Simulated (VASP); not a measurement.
# WSe2 in VASP: notebook, part 2 of 2

VASP 6.6.1. Earlier steps stand in the parts before.

### 3 Single point, PBE+D3(BJ) (layers slid over each other)

INCAR reads:

```
ALGO = Normal
DIPOL = 0.5 0.5 0.398
EDIFF = 1E-6
ENCUT = 520
GGA = PE
IDIPOL = 3
ISIF = 2
ISMEAR = 0
IVDW = 12
LASPH = True
LCHARG = True
LDIPOL = True
LELF = True
LREAL = False
LVACPOTAV = True
LVHAR = True
LWAVE = False
NBANDS = 35
NELM = 100
PREC = Accurate
SIGMA = 0.05
```

KPOINTS reads:

```
k-points
0
Gamma
  9 9 1
```

POSCAR reads:

```
WSe2
1.0
    3.2854928007      0.0000000000      0.0000000000
   -1.6427464003      2.8453202293      0.0000000000
    0.0000000000      0.0000000000     24.2386464730
Se W
4 2
Direct
    0.3333333333      0.6666666667      0.1856539310
    0.3333333333      0.6666666667      0.3246601763
    0.3333333333      0.8333333333      0.4715330639
    0.3333333333      0.8333333333      0.6105393092
    0.6666666667      0.3333333333      0.2551570536
    0.6666666667      0.5000000000      0.5410361865
```

Potentials or basis: VASP PAW PBE potentials, release 64 (Se, W_sv).

Command:

```
> cat potpaw_PBE.64/Se/POTCAR potpaw_PBE.64/W_sv/POTCAR > POTCAR
> mpirun -np 1 vasp_std > vasp.out
```

OUTCAR:

```text
EDIFF = 1E-6
   ENCUT = 520
   GGA = PE
   ISIF = 2
   ISMEAR = 0
   IVDW = 12
   LASPH = True
   LREAL = False
   NELM = 100
   PREC = Accurate
 IVDW          = 12

 ion  position               nearest neighbor table
   1  0.333  0.667  0.186-   5 2.54   5 2.54   5 2.54
   2  0.333  0.667  0.325-   5 2.54   5 2.54   5 2.54
   3  0.333  0.833  0.472-   6 2.54   6 2.54   6 2.54
   4  0.333  0.833  0.611-   6 2.54   6 2.54   6 2.54
   5  0.667  0.333  0.255-   1 2.54   1 2.54   1 2.54   2 2.54   2 2.54   2 2.54
   6  0.667  0.500  0.541-   3 2.54   3 2.54   3 2.54   4 2.54   4 2.54   4 2.54

  LATTYP: Found a hexagonal cell.
 ALAT       =     3.2854928007
 C/A-ratio  =     7.3774766659

  Lattice vectors:

 A1 = (   3.2854928007,   0.0000000000,   0.0000000000)
 A2 = (  -1.6427464003,   2.8453202293,   0.0000000000)
 A3 = (   0.0000000000,   0.0000000000,  24.2386464730)

Analysis of symmetry for initial positions (statically):
=====================================================================
 Subroutine PRICEL returns:
 Original cell was already a primitive cell.

 Routine SETGRP: Setting up the symmetry group for a
 hexagonal supercell.

 Subroutine GETGRP returns: Found  2 space group operations
 (whereof  1 operations were pure point group operations)
 out of a pool of 24 trial point group operations.

The static configuration has the point symmetry C_1 .
 The point group associated with its full space group is C_2 .

Analysis of symmetry for dynamics (positions and initial velocities):
=====================================================================
 Subroutine PRICEL returns:
 Original cell was already a primitive cell.

 Routine SETGRP: Setting up the symmetry group for a
 hexagonal supercell.

 Subroutine GETGRP returns: Found  2 space group operations
 (whereof  1 operations were pure point group operations)
 out of a pool of 24 trial point group operations.

The dynamic configuration has the point symmetry C_1 .
 The point group associated with its full space group is C_2 .

 Subroutine INISYM returns: Found  2 space group operations
 (whereof  1 operations are pure point group operations),
 and found     1 'primitive' translations

----------------------------------------------------------------------------------------

                                     Primitive cell

  volume of cell :     226.5896

  direct lattice vectors                    reciprocal lattice vectors
     3.285492801  0.000000000  0.000000000     0.304368343  0.175727145  0.000000000
    -1.642746400  2.845320229  0.000000000     0.000000000  0.351454290  0.000000000
     0.000000000  0.000000000 24.238646473     0.000000000  0.000000000  0.041256429

  length of vectors
     3.285492801  3.285492801 24.238646473     0.351454290  0.351454290  0.041256429

  position of ions in fractional coordinates (direct lattice)
     0.333333333  0.666666667  0.185653931
     0.333333333  0.666666667  0.324660176
     0.333333333  0.833333333  0.471533064
     0.333333333  0.833333333  0.610539309
     0.666666667  0.333333333  0.255157054
     0.666666667  0.500000000  0.541036187

  ion indices of the primitive-cell ions
   primitive index   ion index
                 1           1
[... 39 lines left out ...]
  0.333333  0.000000  0.000000      2.000000
[... 16 lines left out ...]
 -0.222222 -0.444444  0.000000      4.000000
  0.444444  0.333333  0.000000      4.000000
   k-points           NKPTS =     25   k-points in BZ     NKDIM =     25   number of bands    NBANDS=     35
   number of dos      NEDOS =    301   number of ions     NIONS =      6
   total plane-waves  NPLWV = 103680
   dimension x,y,z NGX =    24 NGY =   24 NGZ =  180
   dimension x,y,z NGXF=    48 NGYF=   48 NGZF=  360
   ions per type =               4   2
   NGX,Y,Z   is equivalent  to a cutoff of  12.14, 12.14, 12.35 a.u.
   NGXF,Y,Z  is equivalent  to a cutoff of  24.29, 24.29, 24.69 a.u.
 SYSTEM =  unknown system
   PREC   = accura    normal or accurate (medium, high low for compatibility)
   ISTART =      0    job   : 0-new  1-cont  2-samecut
   ICHARG =      2    charge: 1-file 2-atom 10-const
   ISPIN  =      1    spin polarized calculation?
   LNONCOLLINEAR =      F non collinear calculations
   LSORBIT =      F    spin-orbit coupling
   LASPH  =      T    aspherical Exc in radial PAW
   ENCUT  =  520.0 eV  38.22 Ry    6.18 a.u.   6.11  6.11 45.07*2*pi/ulx,y,z
   NELM   =    100;   NELMIN=  2; NELMDL= -5     # of ELM steps
   EDIFF  = 0.1E-05   stopping-criterion for ELM
   LREAL  =      F    real-space projection
   EDIFFG = 0.1E-04   stopping-criterion for IOM
   NSW    =      0    number of steps for IOM
   IBRION =     -1    ionic relax: 0-MD 1-quasi-New 2-CG
   NFREE  =      0    steps in history (QN), initial steepest desc. (CG)
   ISIF   =      2    stress and relaxation
   ISYM   =      2    0-nonsym 1-usesym 2-fastsym
   POTIM  = 0.5000    time-step for ionic-motion
   TEBEG  =    0.0;   TEEND  =   0.0 temperature during run
   PSTRESS=    0.0 pullay stress
   NELECT =      52.0000    total number of electrons
   NUPDOWN=      -1.0000    fix difference up-down
   EMIN   =  10.00;   EMAX   =-10.00  energy-range for DOS
   EFERMI =   0.00;   METHOD = LEGACY
   ISMEAR =     0;   SIGMA  =   0.05  broadening in eV -4-tet -1-fermi 0-gaus
   EFERMI_NEDOS =   21; number of points for ismear=-14 and -15
   IALGO  =     38    algorithm
   IMIX   =      4    mixing-type and parameters
     AMIX     =   0.40;   BMIX     =  1.00
     AMIX_MAG =   1.60;   BMIX_MAG =  1.00
  volume/ion in A,a.u.               =      37.76       254.85
  Fermi-wavevector in a.u.,A,eV,Ry     =   1.002296  1.894065 13.668372  1.004597
  Thomas-Fermi vector in A             =   2.134774
   LORBIT       =      0    0 simple, 1 ext, 2 COOP (PROOUT), +10 PAW based schemes
   GGA     = PE    functional components
   LHFCALC =     F    Hartree Fock is set to
   AEXX    =    0.0000 exact exchange contribution
   IVDW    =    12    specifies the selected vdW correction
   LEPSILON=     F    determine dielectric tensor
   LRPA    =     F    only Hartree local field effects (RPA)
 non-spin polarized calculation
 Gauss-broadening in eV      SIGMA  =   0.05
  energy-cutoff  :      520.00
  volume of cell :      226.59
 maximum number of plane-waves:      6144
   NGX = 13   NGY = 13   NGZ = 91

 dipolmoment           0.000000      0.000000      0.000002 electrons x Angstroem

 number of electron      51.9999989 magnetization

 dipolmoment           0.000000      0.000000     -0.000001 electrons x Angstroem

 Free energy of the ion-electron system (eV)
  ---------------------------------------------------
  ext. energy  EPLUGINS =         0.00000000
  ---------------------------------------------------
  free energy    TOTEN  =       -43.17030865 eV

  energy without entropy =      -43.17030865  energy(sigma->0) =      -43.17030865

 E-fermi :   1.2529     XC(G=0):  -6.2661

 val. band max:        0.8872660482   @ k =   0.3333   0.3333   0.0000
 cond. band min:       2.4118799893   @ k =   0.2222   0.1111   0.0000
 fundamental gap:      1.5246139412
 Fermi energy:         1.2529065941

 k-point     1 :       0.0000    0.0000    0.0000
  band No.  band energies     occupation
      1     -73.1765      2.00000
      2     -73.1765      2.00000
      3     -37.4234      2.00000
      4     -37.4234      2.00000
      5     -37.2878      2.00000
      6     -37.2878      2.00000
[... 901 lines left out ...]
     34       5.6810      0.00000
     35       6.1272      0.00000

 [... further k-points ...]

------------------------ aborting loop because EDIFF is reached ----------------------------------------

 Edisp (eV)   -2.31095

 E8    (eV) :    -1.0620

  FORCE on cell =-STRESS in cart. coord.  units (eV):
  Direction    XX          YY          ZZ          XY          YZ          ZX
  --------------------------------------------------------------------------------------
  -------------------------------------------------------------------------------------
  Total      -0.00405     0.01160     0.19056    -0.01356     0.16233    -0.09372
  in kB      -0.02866     0.08201     1.34739    -0.09585     1.14784    -0.66271
  external pressure =        0.47 kB  Pullay stress =        0.00 kB

 VOLUME and BASIS-vectors are now :
 -----------------------------------------------------------------------------
  energy-cutoff  :      520.00
  volume of cell :      226.59
      direct lattice vectors                 reciprocal lattice vectors
     3.285492801  0.000000000  0.000000000     0.304368343  0.175727145  0.000000000
    -1.642746400  2.845320229  0.000000000     0.000000000  0.351454290  0.000000000
     0.000000000  0.000000000 24.238646473     0.000000000  0.000000000  0.041256429

 POSITION                                       TOTAL-FORCE (eV/Angst)
 -----------------------------------------------------------------------------------
     -0.00000      1.89688      4.50000         0.000069      0.000760     -0.040649
     -0.00000      1.89688      7.86932         0.017531     -0.031534      0.021306
     -0.27379      2.37110     11.42932        -0.018544      0.030949     -0.021306
     -0.27379      2.37110     14.79865         0.000693     -0.000320      0.040649
      1.64275      0.94844      6.18466         0.004781     -0.007991      0.014896
      1.36896      1.42266     13.11398        -0.004530      0.008136     -0.014896
 -----------------------------------------------------------------------------------
    total drift:                                0.000055      0.000031      0.000105

  FREE ENERGIE OF THE ION-ELECTRON SYSTEM (eV)
  ---------------------------------------------------
  free  energy   TOTEN  =       -45.4812601453 eV

  energy  without entropy=      -45.4812601453  energy(sigma->0) =      -45.48126015

 vacuum level on the upper side and lower side of the slab         5.926         5.926
```

Run time: 3.7 min. Hardware: 1 thread of AMD EPYC 7R13 (Zen 3), shared host; peak memory 0.39 GiB.

What came out:

| Property | Result |
| --- | --- |
| Free energy | -45.4813 eV |
| Largest force | 0.042 eV/Å |
| Band gap on the k mesh | 1.52 eV (least direct gap 1.64 eV) |
| Dispersion energy per atom | -0.385 eV |

Forces on the atoms (eV/Å):
```
Se   0.000  0.001 -0.041
Se   0.018 -0.032  0.021
Se  -0.019  0.031 -0.021
Se   0.001  0.000  0.041
W    0.005 -0.008  0.015
W   -0.005  0.008 -0.015
```

Levels at points of the mesh, in eV from the valence-band top:
```
           k point  band 23  band 24  band 25  band 26  band 27  band 28  band 29  band 30
(0.00, 0.00, 0.00)    -1.19    -1.19    -0.62    -0.11     2.93     2.94     2.97     2.98
```

Caveat: the cell differs from its parent crystal (layers slid over each other); spin-orbit coupling is left out, which moves the levels of the heavy elements.
